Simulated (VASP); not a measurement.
Wanted: the native input for a VASP 6.6.1 run.

```yaml
Task: single point
Functional: PBE
Potentials_or_basis: VASP PAW PBE potentials, release 64 (Hf_pv)
Cutoff: 520 eV
k_mesh: 13 × 13 × 13
Occupations: gaussian, width 0.05 eV
Spin: no spin polarisation
Dipole_correction: no
Further_INCAR_settings: ALGO = Normal; EDIFF = 1e-06; NBANDS = 11
```

The structure of Hf lies in POSCAR:

```
Hf
1.0
    0.0000000000      2.2424017020      2.2424017020
    2.2424017020      0.0000000000      2.2424017020
    2.2424017020      2.2424017020      0.0000000000
Hf
1
Direct
    0.0000000000      0.0000000000      0.0000000000
```

The input as run:

INCAR

```
PREC     = Accurate       # precision mode
ENCUT    = 520            # plane-wave cutoff, eV
EDIFF    = 1E-6           # SCF threshold, eV
ISMEAR   = 0              # smearing method
SIGMA    = 0.05           # smearing width, eV
LREAL    = F              # projectors in reciprocal space
LASPH    = T              # aspherical terms in the spheres
NELM     = 80             # most SCF steps
ALGO     = Normal         # electronic algorithm
ISIF     = 2              # what is computed and relaxed
LWAVE    = F              # write WAVECAR
LCHARG   = F              # write CHGCAR
GGA      = PE             # functional
NBANDS   = 11             # bands
```

KPOINTS

```
regular mesh
0
Gamma
  13 13 13
```

Potentials or basis: VASP PAW PBE potentials, release 64 (Hf_pv).

The run is started by

```sh
$ cat potpaw_PBE.64/Hf_pv/POTCAR > POTCAR
$ mpirun -np 1 vasp_std > vasp.out
```

Results of the run:

```yaml
Pressure: -0.5 GPa
Band_gap_on_the_k_mesh: zero (band 5 reaches 6.09 eV, above the bottom of band 6 at 4.14 eV)
```

Caveat: spin-orbit coupling is left out, which moves the levels of the heavy elements.

It took 8.8 s on 1 thread of AMD EPYC 9R45 96-Core Processor (Zen 5), with other jobs on the host, peak memory 0.12 GiB.
